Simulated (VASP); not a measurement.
Here is a VASP 6.6.1 calculation.

The input INCAR:

```
SYSTEM = Mg7Ti8O24
ALGO     = Normal         ! electronic algorithm
EDIFF    = 1E-6           ! SCF threshold, eV
ENCUT    = 520            ! plane-wave cutoff, eV
GGA      = PE             ! functional
GGA_COMPAT= .False.      
ISIF     = 2              ! what is computed and relaxed
ISMEAR   = -1             ! smearing method
LASPH    = .True.         ! aspherical terms in the spheres
LCHARG   = .False.        ! write CHGCAR
LREAL    = Auto         
LWAVE    = .False.        ! write WAVECAR
NBANDS   = 152            ! bands
NELECT   = 256.0        
NELM     = 120            ! most SCF steps
PREC     = Accurate       ! precision mode
SIGMA    = 0.05           ! smearing width, eV
```

The input KPOINTS:

```
k-points
0
Gamma
  1 1 1
  0 0 0
```

Contents of POSCAR:

```
Mg7Ti8O24
1.0
   -5.0567000000     -2.9194870000      4.6344670000
    5.0567000000     -2.9194870000      4.6344670000
    0.0000000000      5.8389740000      4.6344670000
Mg Ti O
7 8 24
Direct
    0.6573807097      0.6395627652      0.6289306331
    0.8657461969      0.8535841149      0.3679863096
    0.1446298137      0.1601537720      0.6433513347
    0.8665556187      0.3631443030      0.8547037433
    0.1611418405      0.6389435689      0.1530986354
    0.3470382534      0.8705417241      0.8493459494
    0.6486666477      0.1459672588      0.1602547571
    0.1456014460      0.1442764713      0.1624934126
    0.8680590132      0.8638665557      0.8503778546
    0.6242613971      0.6545380597      0.1314166478
    0.3478364784      0.3662674710      0.8712347746
    0.6492769025      0.1559907673      0.6526777638
    0.3533427020      0.8647434179      0.3712444330
    0.1529862570      0.6540244835      0.6583789148
    0.8514914756      0.3661156376      0.3571155032
    0.5896225320      0.4028801901      0.7583350765
    0.7785599394      0.5955749887      0.4101695022
    0.4103755481      0.7442691941      0.5861595401
    0.4125150172      0.6135354456      0.2437827241
    0.2338624685      0.4335381463      0.6215933516
    0.6276403789      0.2410443775      0.4086358071
    0.1023129935      0.9098356861      0.7467159320
    0.2462522078      0.0945327070      0.4175762948
    0.8980857409      0.2654794957      0.5996795982
    0.9155841599      0.1002896002      0.2369132379
    0.7674397480      0.9282363149      0.6002945418
    0.1224595507      0.7571026974      0.4063677196
    0.0756813032      0.3878611833      0.2565187417
    0.2414290419      0.6135887508      0.9054867055
    0.9031607818      0.7749150879      0.0910811876
    0.9143649290      0.6099173644      0.7489025195
    0.7465808431      0.4274596771      0.1064735065
    0.1141833118      0.2559753896      0.9137861406
    0.5974128647      0.8986567590      0.2612198337
    0.7670491289      0.0983521526      0.9096679984
    0.3978667261      0.2543937101      0.0880404441
    0.4071621775      0.1234198159      0.7552400871
    0.2525160118      0.9308833265      0.1040626288
    0.6046826570      0.7480765700      0.8942089788
```

Potentials or basis: VASP PAW PBE potentials, release 64 (Mg, Ti_sv, O).

Launch:

```bash
$ cat potpaw_PBE.64/Mg/POTCAR potpaw_PBE.64/Ti_sv/POTCAR potpaw_PBE.64/O/POTCAR > POTCAR
$ mpirun -np 1 vasp_gam > vasp.out
```

Problem. What does it give for the largest force?

Solution. 2.609 eV/Å.

Forces on the atoms (eV/Å):
```
Mg   0.706  1.833  0.932
Mg   0.049 -1.219 -0.710
Mg   0.481 -0.124  1.136
Mg   0.167  0.700  0.022
Mg   0.513  1.307  0.177
Mg  -0.506  0.055  0.860
Mg   0.689 -0.256 -0.208
Ti   1.013 -0.998  1.313
Ti   0.333  1.411  1.017
Ti  -0.714 -0.406  1.630
Ti  -1.029  0.058  0.065
Ti   1.002 -1.015 -0.467
Ti   0.071 -1.188  0.242
Ti  -0.538 -0.600 -1.669
Ti  -0.306  0.414  0.017
O   -0.090  0.157 -0.025
O    0.353 -1.303 -0.630
O    0.747  0.278  0.863
O    0.326 -0.434  0.004
O   -0.724  0.397 -0.329
O   -0.111  1.416  0.481
O    0.610  0.685 -0.055
O   -1.697 -1.178 -1.594
O    0.263 -0.045 -0.143
O    0.226  0.608  0.010
O    0.319  1.307 -0.026
O    0.246  0.860 -0.330
O    0.204 -1.095  0.820
O   -1.100 -0.527  0.014
O   -0.243 -0.661 -0.960
O    0.663 -0.423  0.419
O   -0.067  0.026 -0.403
O    0.369  0.667 -0.246
O    0.000  0.603 -0.794
O   -0.267 -0.511 -1.093
O    0.252 -0.651  0.186
O   -1.127 -0.712 -0.362
O   -1.520  0.325 -0.568
O    0.437  0.243  0.404
```

Caveat: the k points lie up to 0.85 Å⁻¹ apart; the cell carries a net charge on a neutralising background, which shifts energy and pressure.

Timing: the PBE single point behind this (39 atoms in its input) needed 3.2 min on one MPI rank of Intel Xeon Platinum 8259CL (Skylake/Cascade Lake). The host was shared, so the time is rough.
